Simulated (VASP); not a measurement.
# Co (Pm-3m) in VASP: notebook

Runs on Co. Level: PBEsol. Tasks: single point, relaxation of cell and atoms.

Everything below comes from runs of VASP 6.6.1. Logs are shortened: lines on timing, memory, paths and dates and some standing lists are left out, and cuts for length are marked.

## Step 1: The cell of the first run

It takes space group Pm-3m (No. 221, cubic). Conventional cell: a = 2.250 Å, b = 2.250 Å, c = 2.250 Å, α = 90.00°, β = 90.00°, γ = 90.00°. Co (site symmetry m-3m) has 6 Co at 2.25 Å within 3.0 Å.

## Step 2: Single point, PBEsol

The input, INCAR:

```
SYSTEM = Co
PREC = Accurate
ENCUT = 520
EDIFF = 1E-6
ISMEAR = -1
SIGMA = 0.1
LREAL = .FALSE.
LASPH = .TRUE.
NELM = 80
ALGO = Normal
ISIF = 2
LWAVE = .FALSE.
LCHARG = .FALSE.
GGA = PS
NBANDS = 10
```

The input, KPOINTS:

```
regular mesh
0
G
  16 16 16
  0 0 0
```

The input, POSCAR:

```
Co
1.0
    2.2498441333      0.0000000000      0.0000000000
    0.0000000000      2.2498441333      0.0000000000
    0.0000000000      0.0000000000      2.2498441333
Co
1
Direct
    0.0000000000      0.0000000000      0.0000000000
```

Potentials or basis: VASP PAW PBE potentials, release 64 (Co).

Command:

```
> cat potpaw_PBE.64/Co/POTCAR > POTCAR
> mpirun -np 1 vasp_std > vasp.out
```

OUTCAR:

```text
SYSTEM = Co
   PREC = Accurate
   ENCUT = 520
   EDIFF = 1E-6
   ISMEAR = -1
   LREAL = .FALSE.
   LASPH = .TRUE.
   NELM = 80
   ISIF = 2
   GGA = PS

 ion  position               nearest neighbor table
   1  0.000  0.000  0.000-

  LATTYP: Found a simple cubic cell.
 ALAT       =     2.2498441333

  Lattice vectors:

 A1 = (   2.2498441333,   0.0000000000,   0.0000000000)
 A2 = (   0.0000000000,   2.2498441333,   0.0000000000)
 A3 = (   0.0000000000,   0.0000000000,   2.2498441333)

Analysis of symmetry for initial positions (statically):
=====================================================================
 Subroutine PRICEL returns:
 Original cell was already a primitive cell.

 Routine SETGRP: Setting up the symmetry group for a
 simple cubic supercell.

 Subroutine GETGRP returns: Found 48 space group operations
 (whereof 48 operations were pure point group operations)
 out of a pool of 48 trial point group operations.

The static configuration has the point symmetry O_h .

Analysis of symmetry for dynamics (positions and initial velocities):
=====================================================================
 Subroutine PRICEL returns:
 Original cell was already a primitive cell.

 Routine SETGRP: Setting up the symmetry group for a
 simple cubic supercell.

 Subroutine GETGRP returns: Found 48 space group operations
 (whereof 48 operations were pure point group operations)
 out of a pool of 48 trial point group operations.

The dynamic configuration has the point symmetry O_h .

 Subroutine INISYM returns: Found 48 space group operations
 (whereof 48 operations are pure point group operations),
 and found     1 'primitive' translations

----------------------------------------------------------------------------------------

                                     Primitive cell

  volume of cell :      11.3883

  direct lattice vectors                    reciprocal lattice vectors
     2.249844133  0.000000000  0.000000000     0.444475235  0.000000000  0.000000000
     0.000000000  2.249844133  0.000000000     0.000000000  0.444475235  0.000000000
     0.000000000  0.000000000  2.249844133     0.000000000  0.000000000  0.444475235

  length of vectors
     2.249844133  2.249844133  2.249844133     0.444475235  0.444475235  0.444475235

  position of ions in fractional coordinates (direct lattice)
     0.000000000  0.000000000  0.000000000

  ion indices of the primitive-cell ions
   primitive index   ion index
                 1           1

----------------------------------------------------------------------------------------

 KPOINTS: regular mesh

Automatic generation of k-mesh.
 Grid dimensions read from file:
 generate k-points for:   16   16   16

 Generating k-lattice:

  Cartesian coordinates                     Fractional coordinates (reciprocal lattice)
     0.027779702  0.000000000  0.000000000     0.062500000  0.000000000  0.000000000
     0.000000000  0.027779702  0.000000000     0.000000000  0.062500000  0.000000000
     0.000000000  0.000000000  0.027779702     0.000000000  0.000000000  0.062500000

  Length of vectors
     0.027779702  0.027779702  0.027779702

  Shift w.r.t. Gamma in fractional coordinates (k-lattice)
     0.000000000  0.000000000  0.000000000

 Subroutine IBZKPT returns following result:
 ===========================================

 Found    165 irreducible k-points:

 Following reciprocal coordinates:
            Coordinates               Weight
  0.000000  0.000000  0.000000      1.000000
  0.062500  0.000000  0.000000      6.000000
  0.125000  0.000000  0.000000      6.000000
  0.187500  0.000000  0.000000      6.000000
  0.250000  0.000000  0.000000      6.000000
  0.312500  0.000000  0.000000      6.000000
[... 16 lines left out ...]
  0.437500  0.125000  0.000000     24.000000
  0.500000  0.125000  0.000000     12.000000
 [... further k-points ...]
   k-points           NKPTS =    165   k-points in BZ     NKDIM =    165   number of bands    NBANDS=     10
   number of dos      NEDOS =    301   number of ions     NIONS =      1
   total plane-waves  NPLWV =   5832
   dimension x,y,z NGX =    18 NGY =   18 NGZ =   18
   dimension x,y,z NGXF=    36 NGYF=   36 NGZF=   36
   ions per type =               1
   NGX,Y,Z   is equivalent  to a cutoff of  13.30, 13.30, 13.30 a.u.
   NGXF,Y,Z  is equivalent  to a cutoff of  26.60, 26.60, 26.60 a.u.
 SYSTEM =  Co
   PREC   = accura    normal or accurate (medium, high low for compatibility)
   ISTART =      0    job   : 0-new  1-cont  2-samecut
   ICHARG =      2    charge: 1-file 2-atom 10-const
   ISPIN  =      1    spin polarized calculation?
   LNONCOLLINEAR =      F non collinear calculations
   LSORBIT =      F    spin-orbit coupling
   LASPH  =      T    aspherical Exc in radial PAW
   ENCUT  =  520.0 eV  38.22 Ry    6.18 a.u.   4.18  4.18  4.18*2*pi/ulx,y,z
   NELM   =     80;   NELMIN=  2; NELMDL= -5     # of ELM steps
   EDIFF  = 0.1E-05   stopping-criterion for ELM
   LREAL  =      F    real-space projection
   EDIFFG = 0.1E-04   stopping-criterion for IOM
   NSW    =      0    number of steps for IOM
   IBRION =     -1    ionic relax: 0-MD 1-quasi-New 2-CG
   NFREE  =      0    steps in history (QN), initial steepest desc. (CG)
   ISIF   =      2    stress and relaxation
   ISYM   =      2    0-nonsym 1-usesym 2-fastsym
   POTIM  = 0.5000    time-step for ionic-motion
   TEBEG  =    0.0;   TEEND  =   0.0 temperature during run
   PSTRESS=    0.0 pullay stress
   NELECT =       9.0000    total number of electrons
   NUPDOWN=      -1.0000    fix difference up-down
   EMIN   =  10.00;   EMAX   =-10.00  energy-range for DOS
   EFERMI =   0.00;   METHOD = LEGACY
   ISMEAR =    -1;   SIGMA  =   0.10  broadening in eV -4-tet -1-fermi 0-gaus
   EFERMI_NEDOS =   21; number of points for ismear=-14 and -15
   IALGO  =     38    algorithm
   IMIX   =      4    mixing-type and parameters
     AMIX     =   0.40;   BMIX     =  1.00
     AMIX_MAG =   1.60;   BMIX_MAG =  1.00
  volume/ion in A,a.u.               =      11.39        76.85
  Fermi-wavevector in a.u.,A,eV,Ry     =   1.513573  2.860237 31.169611  2.290902
  Thomas-Fermi vector in A             =   2.623346
   LORBIT       =      0    0 simple, 1 ext, 2 COOP (PROOUT), +10 PAW based schemes
   GGA     = PS    functional components
   LHFCALC =     F    Hartree Fock is set to
   AEXX    =    0.0000 exact exchange contribution
   IVDW    =     0    specifies the selected vdW correction
   LEPSILON=     F    determine dielectric tensor
   LRPA    =     F    only Hartree local field effects (RPA)
 non-spin polarized calculation
  energy-cutoff  :      520.00
  volume of cell :       11.39
 maximum number of plane-waves:       320
 NGX is ok and might be reduce to    18
   NGX =  9   NGY =  9   NGZ =  9

 number of electron       8.9999989 magnetization

 Free energy of the ion-electron system (eV)
  ---------------------------------------------------
  ext. energy  EPLUGINS =         0.00000000
  ---------------------------------------------------
  free energy    TOTEN  =        -6.73030832 eV

  energy without entropy =       -6.64083188  energy(sigma->0) =       -6.68557010

 E-fermi :   9.4129     XC(G=0): -13.2041

 val. band max:        9.4109095410   @ k =   0.4375   0.3125   0.1875
 cond. band min:       9.4137689154   @ k =   0.5000   0.2500   0.0000
 fundamental gap:      0.0028593745
 Fermi energy:         9.4128673111

 k-point     1 :       0.0000    0.0000    0.0000
  band No.  band energies     occupation
      1       0.8760      2.00000
      2       5.5843      2.00000
      3       5.5843      2.00000
      4       9.9382      0.01040
      5       9.9382      0.01040
      6       9.9382      0.01040
      7      30.1959      0.00000
      8      30.1959      0.00000
      9      30.1959      0.00000
     10      34.4029      0.00000

 k-point     2 :       0.0625    0.0000    0.0000
  band No.  band energies     occupation
      1       1.0026      2.00000
      2       5.6054      2.00000
      3       5.6525      2.00000
      4       9.8782      0.01888
      5       9.8782      0.01888
      6       9.9430      0.00992
      7      28.6382      0.00000
      8      30.3739      0.00000
      9      30.3739      0.00000
     10      34.3965      0.00000

 k-point     3 :       0.1250    0.0000    0.0000
  band No.  band energies     occupation
      1       1.3745      2.00000
      2       5.6659      2.00000
      3       5.8511      2.00000
      4       9.7103      0.09719
      5       9.7103      0.09719
      6       9.9565      0.00867
      7      25.9819      0.00000
      8      30.8963      0.00000
      9      30.8963      0.00000
     10      34.3773      0.00000

 k-point     4 :       0.1875    0.0000    0.0000
  band No.  band energies     occupation
      1       1.9676      2.00000
      2       5.7575      2.00000
      3       6.1632      2.00000
      4       9.4670      0.73589
      5       9.4670      0.73589
      6       9.9768      0.00708
      7      23.2806      0.00000
      8      31.7325      0.00000
      9      31.7325      0.00000
     10      34.3451      0.00000
[... 222 lines left out ...]
 k-point    22 :       0.3750    0.1250    0.0000
  band No.  band energies     occupation
      1       4.8174      2.00000
      2       6.2978      2.00000
      3       7.1464      2.00000
      4       8.7478      1.99742
      5       9.1730      1.83348
      6       9.8456      0.02607
      7      16.7767      0.00000
      8      30.0619      0.00000
      9      35.6714      0.00000
     10      36.3309      0.00000

 k-point    23 :       0.4375    0.1250    0.0000
  band No.  band energies     occupation
      1       5.4658      2.00000
      2       6.3991      2.00000
      3       7.0039      2.00000
      4       8.6091      1.99935
      5       9.6987      0.10848
      6       9.8619      0.02218
      7      15.2150      0.00000
      8      31.1042      0.00000
      9      35.0823      0.00000
     10      36.4593      0.00000

 k-point    24 :       0.5000    0.1250    0.0000
  band No.  band energies     occupation
      1       5.7356      2.00000
      2       6.4767      2.00000
      3       6.8556      2.00000
      4       8.5610      1.99960
      5       9.8677      0.02095
      6      10.0135      0.00491
      7      14.5635      0.00000
      8      31.6669      0.00000
      9      34.5219      0.00000
     10      36.3419      0.00000

 [... further k-points ...]
[... 5 lines left out ...]
  --------------------------------------------------------------------------------------
  -------------------------------------------------------------------------------------
  Total       -0.0618721     -0.0618721     -0.0618721      0.0000000      0.0000000      0.0000000
  in kB       -8.7045888     -8.7045888     -8.7045888      0.0000000      0.0000000      0.0000000
  external PRESSURE =      -8.7045888 kB  Pullay stress =       0.0000000 kB

 VOLUME and BASIS-vectors are now :
 -----------------------------------------------------------------------------
  energy-cutoff  :      520.00
  volume of cell :       11.39
      direct lattice vectors                 reciprocal lattice vectors
     2.249844133  0.000000000  0.000000000     0.444475235  0.000000000  0.000000000
     0.000000000  2.249844133  0.000000000     0.000000000  0.444475235  0.000000000
     0.000000000  0.000000000  2.249844133     0.000000000  0.000000000  0.444475235

 POSITION                                       TOTAL-FORCE (eV/Angst)
 -----------------------------------------------------------------------------------
      0.00000      0.00000      0.00000         0.000000      0.000000      0.000000
 -----------------------------------------------------------------------------------
    total drift:                                0.000000      0.000000     -0.000000

  FREE ENERGIE OF THE ION-ELECTRON SYSTEM (eV)
  ---------------------------------------------------
  free  energy   TOTEN  =        -6.7303083216 eV

  energy  without entropy=       -6.6408318757  energy(sigma->0) =       -6.68557010
```

Run time: 26 s. Hardware: 1 thread of AMD EPYC 7R13, shared host; peak memory 0.1 GiB.

Results:

```yaml
Free_energy: -6.7303 eV
Pressure: -0.9 GPa
```

Caveat: the PAW data sets were made with another functional, which shifts forces and pressure a little; the run has no spin polarisation.

(Part 1 of 2 ends here.)
